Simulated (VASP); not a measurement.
# CsH (P6_3/mmc) in VASP: settings compared

CsH is run at these levels: r2SCAN, PBE; tasks: single point.

All numbers are computed with VASP 6.6.1; they aren't measurements. Logs are shortened: lines on timing, memory, paths and dates and some standing lists are left out, and cuts for length are marked.

### 1 The cell of the first run

It takes space group P6_3/mmc (No. 194, hexagonal). The conventional cell has a = 5.339 Å, b = 5.339 Å, c = 6.352 Å, α = 90.00°, β = 90.00°, γ = 120.00°. Cs (site symmetry -6m2) has 5 H at 3.08 to 3.18 Å within 4.1 Å. Within 4.1 Å of H (site symmetry -6m2) lie 5 Cs at 3.08 to 3.18 Å.

### 2 Single point, r2SCAN

The input, POSCAR:

```
CsH
1.0
    5.3393688854      0.0000000000      0.0000000000
   -2.6696844427      4.6240290949      0.0000000000
    0.0000000000      0.0000000000      6.3515752548
Cs H
2 2
Direct
    0.3333333333      0.6666666667      0.2500000000
    0.6666666667      0.3333333333      0.7500000000
    0.6666666667      0.3333333333      0.2500000000
    0.3333333333      0.6666666667      0.7500000000
```

The input, INCAR.step1:

```
PREC = Accurate ; ENCUT = 550
ISMEAR = 0 ; SIGMA = 0.01
LREAL = F ; LASPH = T
NELM = 120 ; NBANDS = 18
GGA = PE ; ALGO = Normal
EDIFF = 1E-5 ; LWAVE = T
LCHARG = F ; GGA_COMPAT = F
```

The input, INCAR.step2:

```
PREC = Accurate ; ENCUT = 550
EDIFF = 1E-6 ; ISMEAR = 0
SIGMA = 0.01 ; LREAL = F
LASPH = T ; NELM = 120
ALGO = Normal ; ISIF = 2
LWAVE = F ; LCHARG = F
METAGGA = R2SCAN ; LMIXTAU = T
NBANDS = 18 ; ISTART = 1
GGA_COMPAT = F
```

The input, KPOINTS:

```
Automatic mesh
0
Gamma
  6 6 4
```

Potentials or basis: VASP PAW PBE potentials, release 64 (Cs_sv, H).

On the command line:

```console
$ cat potpaw_PBE.64/Cs_sv/POTCAR potpaw_PBE.64/H/POTCAR > POTCAR
$ cp INCAR.step1 INCAR
$ mpirun -np 1 vasp_std > vasp.out
$ cp INCAR.step2 INCAR
$ mpirun -np 1 vasp_std > vasp.out
```

OUTCAR:

```text
PREC = Accurate
   ENCUT = 550
   EDIFF = 1E-6
   ISMEAR = 0
   LREAL = F
   LASPH = T
   NELM = 120
   ISIF = 2
   METAGGA = R2SCAN
   ISTART = 1

 ion  position               nearest neighbor table
   1  0.333  0.667  0.250-
   2  0.667  0.333  0.750-
   3  0.667  0.333  0.250-
   4  0.333  0.667  0.750-

  LATTYP: Found a hexagonal cell.
 ALAT       =     5.3393688854
 C/A-ratio  =     1.1895741596

  Lattice vectors:

 A1 = (   5.3393688854,   0.0000000000,   0.0000000000)
 A2 = (  -2.6696844427,   4.6240290949,   0.0000000000)
 A3 = (   0.0000000000,   0.0000000000,   6.3515752548)

Analysis of symmetry for initial positions (statically):
=====================================================================
 Subroutine PRICEL returns:
 Original cell was already a primitive cell.

 Routine SETGRP: Setting up the symmetry group for a
 hexagonal supercell.

 Subroutine GETGRP returns: Found 24 space group operations
 (whereof 12 operations were pure point group operations)
 out of a pool of 24 trial point group operations.

The static configuration has the point symmetry D_3d.
 The point group associated with its full space group is D_6h.

Analysis of symmetry for dynamics (positions and initial velocities):
=====================================================================
 Subroutine PRICEL returns:
 Original cell was already a primitive cell.

 Routine SETGRP: Setting up the symmetry group for a
 hexagonal supercell.

 Subroutine GETGRP returns: Found 24 space group operations
 (whereof 12 operations were pure point group operations)
 out of a pool of 24 trial point group operations.

The dynamic configuration has the point symmetry D_3d.
 The point group associated with its full space group is D_6h.

 Subroutine INISYM returns: Found 24 space group operations
 (whereof 12 operations are pure point group operations),
 and found     1 'primitive' translations

----------------------------------------------------------------------------------------

                                     Primitive cell

  volume of cell :     156.8166

  direct lattice vectors                    reciprocal lattice vectors
     5.339368885  0.000000000  0.000000000     0.187288052  0.108130808  0.000000000
    -2.669684443  4.624029095  0.000000000     0.000000000  0.216261615  0.000000000
     0.000000000  0.000000000  6.351575255     0.000000000  0.000000000  0.157441258

  length of vectors
     5.339368885  5.339368885  6.351575255     0.216261615  0.216261615  0.157441258

  position of ions in fractional coordinates (direct lattice)
     0.333333333  0.666666667  0.250000000
     0.666666667  0.333333333  0.750000000
     0.666666667  0.333333333  0.250000000
     0.333333333  0.666666667  0.750000000

  ion indices of the primitive-cell ions
   primitive index   ion index
                 1           1
                 2           2
                 3           3
                 4           4

----------------------------------------------------------------------------------------

 KPOINTS: Automatic mesh

Automatic generation of k-mesh.
 Grid dimensions read from file:
 generate k-points for:    6    6    4

 Generating k-lattice:

  Cartesian coordinates                     Fractional coordinates (reciprocal lattice)
     0.031214675  0.018021801  0.000000000     0.166666667  0.000000000  0.000000000
     0.000000000  0.036043603  0.000000000     0.000000000  0.166666667  0.000000000
     0.000000000  0.000000000  0.039360315     0.000000000  0.000000000  0.250000000

  Length of vectors
     0.036043603  0.036043603  0.039360315

  Shift w.r.t. Gamma in fractional coordinates (k-lattice)
     0.000000000  0.000000000  0.000000000

 Subroutine IBZKPT returns following result:
 ===========================================

 Found     21 irreducible k-points:

 Following reciprocal coordinates:
            Coordinates               Weight
  0.000000  0.000000  0.000000      1.000000
  0.166667  0.000000  0.000000      6.000000
  0.333333  0.000000  0.000000      6.000000
  0.500000  0.000000  0.000000      3.000000
  0.166667  0.166667  0.000000      6.000000
  0.333333  0.166667  0.000000     12.000000
[... 13 lines left out ...]
  0.333333  0.166667  0.500000     12.000000
  0.333333  0.333333  0.500000      2.000000
   k-points           NKPTS =     21   k-points in BZ     NKDIM =     21   number of bands    NBANDS=     18
   number of dos      NEDOS =    301   number of ions     NIONS =      4
   total plane-waves  NPLWV =  88200
   dimension x,y,z NGX =    42 NGY =   42 NGZ =   50
   dimension x,y,z NGXF=    84 NGYF=   84 NGZF=  100
   ions per type =               2   2
   NGX,Y,Z   is equivalent  to a cutoff of  13.08, 13.08, 13.09 a.u.
   NGXF,Y,Z  is equivalent  to a cutoff of  26.15, 26.15, 26.17 a.u.
 SYSTEM =  unknown system
   PREC   = accura    normal or accurate (medium, high low for compatibility)
   ISTART =      1    job   : 0-new  1-cont  2-samecut
   ICHARG =      0    charge: 1-file 2-atom 10-const
   ISPIN  =      1    spin polarized calculation?
   LNONCOLLINEAR =      F non collinear calculations
   LSORBIT =      F    spin-orbit coupling
   LASPH  =      T    aspherical Exc in radial PAW
   ENCUT  =  550.0 eV  40.42 Ry    6.36 a.u.  10.21 10.21 12.15*2*pi/ulx,y,z
   NELM   =    120;   NELMIN=  2; NELMDL=  0     # of ELM steps
   EDIFF  = 0.1E-05   stopping-criterion for ELM
   LREAL  =      F    real-space projection
   EDIFFG = 0.1E-04   stopping-criterion for IOM
   NSW    =      0    number of steps for IOM
   IBRION =     -1    ionic relax: 0-MD 1-quasi-New 2-CG
   NFREE  =      0    steps in history (QN), initial steepest desc. (CG)
   ISIF   =      2    stress and relaxation
   ISYM   =      2    0-nonsym 1-usesym 2-fastsym
   POTIM  = 0.5000    time-step for ionic-motion
   TEBEG  =    0.0;   TEEND  =   0.0 temperature during run
   PSTRESS=    0.0 pullay stress
   NELECT =      20.0000    total number of electrons
   NUPDOWN=      -1.0000    fix difference up-down
   EMIN   =  10.00;   EMAX   =-10.00  energy-range for DOS
   EFERMI =   0.00;   METHOD = LEGACY
   ISMEAR =     0;   SIGMA  =   0.01  broadening in eV -4-tet -1-fermi 0-gaus
   EFERMI_NEDOS =   21; number of points for ismear=-14 and -15
   IALGO  =     38    algorithm
   IMIX   =      4    mixing-type and parameters
     AMIX     =   0.40;   BMIX     =  1.00
     AMIX_MAG =   1.60;   BMIX_MAG =  1.00
  volume/ion in A,a.u.               =      39.20       264.56
  Fermi-wavevector in a.u.,A,eV,Ry     =   0.824051  1.557231  9.239177  0.679060
  Thomas-Fermi vector in A             =   1.935669
   LORBIT       =      0    0 simple, 1 ext, 2 COOP (PROOUT), +10 PAW based schemes
   METAGGA = R2SCAN    functional components
   LHFCALC =     F    Hartree Fock is set to
   AEXX    =    0.0000 exact exchange contribution
   IVDW    =     0    specifies the selected vdW correction
   LEPSILON=     F    determine dielectric tensor
   LRPA    =     F    only Hartree local field effects (RPA)
 non-spin polarized calculation
 Gauss-broadening in eV      SIGMA  =   0.01
  energy-cutoff  :      550.00
  volume of cell :      156.82
 maximum number of plane-waves:      4627
 NGX is ok and might be reduce to    42
   NGX = 21   NGY = 21   NGZ = 25

 number of electron      20.0000002 magnetization

 Free energy of the ion-electron system (eV)
  ---------------------------------------------------
  ext. energy  EPLUGINS =         0.00000000
  ---------------------------------------------------
  free energy    TOTEN  =       -57.81096157 eV

  energy without entropy =      -57.81096157  energy(sigma->0) =      -57.81096157

 E-fermi :  -0.7406     XC(G=0):  -6.6437

 val. band max:       -0.8598841871   @ k =   0.3333   0.3333   0.5000
 cond. band min:       2.3386228984   @ k =   0.3333   0.0000   0.2500
 fundamental gap:      3.1985070855
 Fermi energy:        -0.7405619722

 k-point     1 :       0.0000    0.0000    0.0000
  band No.  band energies     occupation
      1     -22.7348      2.00000
      2     -22.6362      2.00000
      3      -9.4649      2.00000
      4      -9.2070      2.00000
      5      -9.2070      2.00000
      6      -8.9971      2.00000
[... 10 lines left out ...]
     17       4.9439      0.00000
     18       5.1327      0.00000

 k-point     2 :       0.1667    0.0000    0.0000
  band No.  band energies     occupation
      1     -22.7273      2.00000
      2     -22.6404      2.00000
      3      -9.4266      2.00000
      4      -9.2471      2.00000
      5      -9.2311      2.00000
      6      -9.0496      2.00000
[... 10 lines left out ...]
     17       5.1670      0.00000
     18       5.3007      0.00000

 k-point     3 :       0.3333    0.0000    0.0000
  band No.  band energies     occupation
      1     -22.7089      2.00000
      2     -22.6520      2.00000
      3      -9.3297      2.00000
      4      -9.3280      2.00000
      5      -9.2737      2.00000
      6      -9.1449      2.00000
[... 10 lines left out ...]
     17       5.8549      0.00000
     18       6.4696      0.00000

 k-point     4 :       0.5000    0.0000    0.0000
  band No.  band energies     occupation
      1     -22.6951      2.00000
      2     -22.6624      2.00000
      3      -9.3721      2.00000
      4      -9.2931      2.00000
      5      -9.2491      2.00000
      6      -9.1881      2.00000
[... 10 lines left out ...]
     17       6.5322      0.00000
     18       6.6893      0.00000

 k-point     5 :       0.1667    0.1667    0.0000
  band No.  band energies     occupation
      1     -22.7142      2.00000
      2     -22.6484      2.00000
      3      -9.3570      2.00000
      4      -9.2929      2.00000
      5      -9.2808      2.00000
      6      -9.1138      2.00000
[... 10 lines left out ...]
     17       5.6380      0.00000
     18       6.2488      0.00000

 k-point     6 :       0.3333    0.1667    0.0000
  band No.  band energies     occupation
      1     -22.6951      2.00000
      2     -22.6623      2.00000
      3      -9.3651      2.00000
      4      -9.2888      2.00000
      5      -9.2498      2.00000
      6      -9.1865      2.00000
[... 10 lines left out ...]
     17       6.0762      0.00000
     18       6.4699      0.00000

 k-point     7 :       0.3333    0.3333    0.0000
  band No.  band energies     occupation
      1     -22.6779      2.00000
      2     -22.6779      2.00000
      3      -9.3866      2.00000
      4      -9.2467      2.00000
      5      -9.2467      2.00000
      6      -9.1445      2.00000
[... 10 lines left out ...]
     17       5.5962      0.00000
     18       6.8705      0.00000

 k-point     8 :       0.0000    0.0000    0.2500
  band No.  band energies     occupation
      1     -22.7204      2.00000
      2     -22.6507      2.00000
      3      -9.3980      2.00000
      4      -9.1766      2.00000
      5      -9.1765      2.00000
      6      -9.0281      2.00000
[... 10 lines left out ...]
     17       5.7534      0.00000
     18       5.7534      0.00000
[... 166 lines left out ...]
     17       5.5685      0.00000
     18       5.5685      0.00000

 k-point    17 :       0.3333    0.0000    0.5000
  band No.  band energies     occupation
      1     -22.6801      2.00000
      2     -22.6801      2.00000
      3      -9.4601      2.00000
      4      -9.4601      2.00000
      5      -9.1295      2.00000
      6      -9.1295      2.00000
[... 10 lines left out ...]
     17       6.6631      0.00000
     18       6.6631      0.00000

 k-point    18 :       0.5000    0.0000    0.5000
  band No.  band energies     occupation
      1     -22.6782      2.00000
      2     -22.6782      2.00000
      3      -9.5154      2.00000
      4      -9.5154      2.00000
      5      -9.1384      2.00000
      6      -9.1384      2.00000
[... 10 lines left out ...]
     17       6.6463      0.00000
     18       6.6463      0.00000

 k-point    19 :       0.1667    0.1667    0.5000
  band No.  band energies     occupation
      1     -22.6810      2.00000
      2     -22.6810      2.00000
      3      -9.4249      2.00000
      4      -9.4249      2.00000
      5      -9.1370      2.00000
      6      -9.1370      2.00000
[... 10 lines left out ...]
     17       6.4826      0.00000
     18       6.4826      0.00000

 k-point    20 :       0.3333    0.1667    0.5000
  band No.  band energies     occupation
      1     -22.6782      2.00000
      2     -22.6782      2.00000
      3      -9.5012      2.00000
      4      -9.5012      2.00000
      5      -9.1679      2.00000
      6      -9.1679      2.00000
[... 10 lines left out ...]
     17       6.4166      0.00000
     18       6.4166      0.00000

 k-point    21 :       0.3333    0.3333    0.5000
  band No.  band energies     occupation
      1     -22.6773      2.00000
      2     -22.6773      2.00000
      3      -9.5108      2.00000
      4      -9.5108      2.00000
      5      -9.2017      2.00000
      6      -9.2017      2.00000
[... 10 lines left out ...]
     17       5.7005      0.00000
     18       5.7005      0.00000

------------------------ aborting loop because EDIFF is reached ----------------------------------------

  FORCE on cell =-STRESS in cart. coord.  units (eV):
  Direction    XX          YY          ZZ          XY          YZ          ZX
  --------------------------------------------------------------------------------------
  -------------------------------------------------------------------------------------
  Total        0.0223514      0.0223514      0.0345320      0.0000000      0.0000000      0.0000000
  in kB        0.2283623      0.2283623      0.3528093      0.0000000      0.0000000      0.0000000
  external PRESSURE =       0.2698446 kB  Pullay stress =       0.0000000 kB

 VOLUME and BASIS-vectors are now :
 -----------------------------------------------------------------------------
  energy-cutoff  :      550.00
  volume of cell :      156.82
      direct lattice vectors                 reciprocal lattice vectors
     5.339368885  0.000000000  0.000000000     0.187288052  0.108130808  0.000000000
    -2.669684443  4.624029095  0.000000000     0.000000000  0.216261615  0.000000000
     0.000000000  0.000000000  6.351575255     0.000000000  0.000000000  0.157441258

 POSITION                                       TOTAL-FORCE (eV/Angst)
 -----------------------------------------------------------------------------------
     -0.00000      3.08269      1.58789         0.000000     -0.000000      0.000000
      2.66968      1.54134      4.76368        -0.000000     -0.000000      0.000000
      2.66968      1.54134      1.58789         0.000000      0.000000      0.000000
     -0.00000      3.08269      4.76368         0.000000      0.000000      0.000000
 -----------------------------------------------------------------------------------
    total drift:                               -0.000000      0.000000     -0.000000

  FREE ENERGIE OF THE ION-ELECTRON SYSTEM (eV)
  ---------------------------------------------------
  free  energy   TOTEN  =       -57.8109615749 eV

  energy  without entropy=      -57.8109615749  energy(sigma->0) =      -57.81096157
```

It took 4.1 min on 1 thread of Intel Xeon 8481C, shared host; peak memory 0.34 GiB.

What came out:

```
Free energy            : -57.8110 eV
Pressure               : 0.0 GPa
Band gap on the k mesh : 3.20 eV (least direct gap 3.37 eV)
```

Levels at points of the mesh, in eV from the valence-band top:
```tsv
k point	band 8	band 9	band 10	band 11	band 12	band 13
(0.00, 0.00, 0.00)	-7.97	-1.25	-0.78	4.37	4.90	4.90
(0.50, 0.00, 0.00)	-8.12	-0.55	-0.45	3.23	4.26	5.03
(0.00, 0.00, 0.50)	-8.24	-0.57	-0.57	4.52	4.52	4.69
(0.50, 0.00, 0.50)	-8.07	-0.08	-0.08	3.29	3.29	5.32
```

Caveat: the PAW data sets were made with another functional, which shifts forces and pressure a little; spin-orbit coupling is left out, which moves the levels of the heavy elements.

### 3 Single point, r2SCAN

POSCAR is that of step 2.

The input, INCAR.step1:

```
SYSTEM = CsH
  ALGO = Normal
  EDIFF = 1E-5
  ENCUT = 550
  GGA = PE
  GGA_COMPAT = .FALSE.
  ISMEAR = 0
  LASPH = .TRUE.
  LCHARG = .FALSE.
  LREAL = .FALSE.
  LWAVE = .TRUE.
  NBANDS = 18
  NELM = 120
  PREC = Accurate
  SIGMA = 0.01
```

The input, INCAR.step2:

```
SYSTEM = CsH
  ALGO = Normal
  EDIFF = 1E-6
  ENCUT = 550
  GGA_COMPAT = .FALSE.
  ISIF = 2
  ISMEAR = 0
  ISTART = 1
  LASPH = .TRUE.
  LCHARG = .FALSE.
  LMIXTAU = .TRUE.
  LREAL = .FALSE.
  LWAVE = .FALSE.
  METAGGA = R2SCAN
  NBANDS = 18
  NELM = 120
  PREC = Accurate
  SIGMA = 0.01
```

The input, KPOINTS:

```
k-points
0
G
  6 6 4
  0 0 0
```

Potentials or basis: VASP PAW PBE potentials, release 64 (Cs_sv, H).

On the command line:

```console
$ cat potpaw_PBE.64/Cs_sv/POTCAR potpaw_PBE.64/H/POTCAR > POTCAR
$ cp INCAR.step1 INCAR
$ mpirun -np 1 vasp_std > vasp.out
$ cp INCAR.step2 INCAR
$ mpirun -np 1 vasp_std > vasp.out
```

It took 4.2 min on 1 thread of Intel Xeon 8481C, shared host; peak memory 0.34 GiB.

The run converged. Its results:

| Quantity | Value |
| --- | --- |
| Free energy | -57.8110 eV |
| Pressure | 0.0 GPa |
| Band gap on the k mesh | 3.20 eV (least direct gap 3.37 eV) |

Levels at points of the mesh, in eV from the valence-band top:
| k point | band 7 | band 8 | band 9 | band 10 | band 11 | band 12 | band 13 | band 14 |
| --- | --- | --- | --- | --- | --- | --- | --- | --- |
| (0.00, 0.00, 0.00) | -8.14 | -7.97 | -1.25 | -0.78 | 4.37 | 4.90 | 4.90 | 5.77 |
| (0.50, 0.00, 0.00) | -8.18 | -8.12 | -0.55 | -0.45 | 3.23 | 4.26 | 5.03 | 5.55 |
| (0.00, 0.00, 0.50) | -8.24 | -8.24 | -0.57 | -0.57 | 4.52 | 4.52 | 4.69 | 4.69 |
| (0.50, 0.00, 0.50) | -8.07 | -8.07 | -0.08 | -0.08 | 3.29 | 3.29 | 5.32 | 5.32 |

Caveat: the PAW data sets were made with another functional, which shifts forces and pressure a little; spin-orbit coupling is left out, which moves the levels of the heavy elements.

(Continued in part 2 of 2.)
